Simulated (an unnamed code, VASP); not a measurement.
Two plane-wave programs on Ge2Sb

```
CELL_PARAMETERS angstrom
5.63222 0.00000 0.00000
0.00000 6.88690 0.00000
0.00000 0.00000 4.08733
ATOMIC_POSITIONS crystal
Ge 0.32033 0.88725 0.50000
Ge 0.82033 0.61275 0.00000
Ge 0.67967 0.11275 0.50000
Ge 0.17967 0.38725 0.00000
Sb 0.50000 0.50000 0.50000
Sb 0.00000 0.00000 0.00000
```

Alike in both runs: functional PBE; k mesh 4 × 4 × 4; occupations gaussian, width 0.1 eV; no spin polarisation.

The unnamed code relaxed the structure, and its values are those at the end. VASP's run is a single point on that final structure, the one shown.

|  | VASP | unnamed code |
| --- | --- | --- |
| version | VASP 6.6.1 | unnamed code |
| potentials or method | VASP PAW PBE potentials, release 64 (Ge_d, Sb) | scalar-relativistic, plane waves, PAW |
| plane-wave cutoff (eV) | 520 | 420 |
| valence electrons in the cell | 66 | 86 |

|  | VASP | unnamed code | unnamed code less VASP |
| --- | --- | --- | --- |
| gap on the k mesh at the Fermi level (eV) | none | none | - |
| pressure (GPa) | 0.1 | 0.1 | +0.01 |
| rms of the force components (eV/Å) | 0.007 | 0.007 | +0.0001 |

A gap of «none» marks a metal or a gap that the smearing closes. The functional is the same, so the differences come from potentials, cutoffs and numerics. VASP's potentials hold 66 valence electrons a cell and the unnamed code's 86, so a difference there can come from the potentials and not from the codes.

The k mesh is coarse, so the values compare programs but aren't converged. Neither program's run includes spin-orbit coupling.

Run times:

- unnamed code: 140 s of wall time on 1 thread of an Arm Neoverse V2, started by `dft run input.yaml --threads 1 --pin off --max-ram 2560MiB --backend cpu --events-out ev --progress --plain --runs-dir out`.

Each run was timed once on a shared host, so it is rough. The unnamed code's time covers its whole relaxation, of 11 steps. The unnamed code was a development build. These times show the scale of the cost.
